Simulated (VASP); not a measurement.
Here is a VASP 6.6.1 calculation.

Contents of INCAR:

```
PREC     = Accurate       # precision mode
ENCUT    = 500            # plane-wave cutoff, eV
EDIFF    = 1E-6           # SCF threshold, eV
ISMEAR   = -1             # smearing method
SIGMA    = 0.05           # smearing width, eV
LREAL    = False          # projectors in reciprocal space
LASPH    = True           # aspherical terms in the spheres
NELM     = 120            # most SCF steps
ALGO     = Normal         # electronic algorithm
ISIF     = 2              # what is computed and relaxed
LWAVE    = False          # write WAVECAR
LCHARG   = False          # write CHGCAR
GGA      = PE             # functional
NBANDS   = 12             # bands
GGA_COMPAT= False
```

KPOINTS

```
Automatic mesh
0
Gamma
  11 11 11
```

File POSCAR:

```
Ti
1.0
   -1.6731846416      1.6731846416      1.6731846416
    1.6731846416     -1.6731846416      1.6731846416
    1.6731846416      1.6731846416     -1.6731846416
Ti
1
Direct
    0.0000000000      0.0000000000      0.0000000000
```

Potentials or basis: VASP PAW PBE potentials, release 64 (Ti_sv).

The run is started by

```sh
$ cat potpaw_PBE.64/Ti_sv/POTCAR > POTCAR
$ mpirun -np 1 vasp_std > vasp.out
```

(1) Predict the band gap on the k mesh.

(2) What does it give for the pressure?

## Answers

(1) zero (bands 6 and 7 overlap by 1.46 eV).

(2) -7.8 GPa.

Caveat: the cell stands under tension.

The PBE single point behind this took 8 s (wall time) on one MPI rank of Intel Xeon Platinum 8488C (Sapphire Rapids). The host was shared with other jobs.
